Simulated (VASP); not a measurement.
Here is a VASP 6.6.1 calculation.

The input INCAR:

```
ALGO = Normal
EDIFF = 1E-6
ENCUT = 520
GGA = PE
ISIF = 2
ISMEAR = 0
LASPH = T
LCHARG = F
LREAL = F
LWAVE = F
NBANDS = 22
NELM = 100
PREC = Accurate
SIGMA = 0.1
```

The input KPOINTS:

```
k-points
0
Gamma
  12 12 10
```

The input POSCAR:

```
ZrC4
1.0
    3.7861036072      0.0000000000      0.0000000000
   -1.8930518036      3.2788619052      0.0000000000
    0.0000000000      0.0000000000      4.2571926999
Zr C
1 4
Direct
    0.0000000000      0.0000000000      0.5000000000
    0.5000000000      0.0000000000      0.0000000000
    0.0000000000      0.5000000000      0.0000000000
    0.5000000000      0.5000000000      0.0000000000
    0.0000000000      0.0000000000      0.0000000000
```

Potentials or basis: VASP PAW PBE potentials, release 64 (Zr_sv, C).

Command:

```console
$ cat potpaw_PBE.64/Zr_sv/POTCAR potpaw_PBE.64/C/POTCAR > POTCAR
$ mpirun -np 1 vasp_std > vasp.out
```

**Question.** Estimate the band gap on the k mesh.

**Answer.** Zero (bands 14 and 15 overlap by 2.16 eV).

**Question.** What does it give for the pressure?

**Answer.** 0.1 GPa.

Stress tensor (GPa, compression positive):
```
0.06 0.00 0.00
0.00 0.06 0.00
0.00 0.00 0.25
```

Cost: the PBE single point behind this (5 atoms in its input) took 63 s on one MPI rank of AMD EPYC 9R45 (Zen 5). The host was shared with other jobs, which can slow a run.
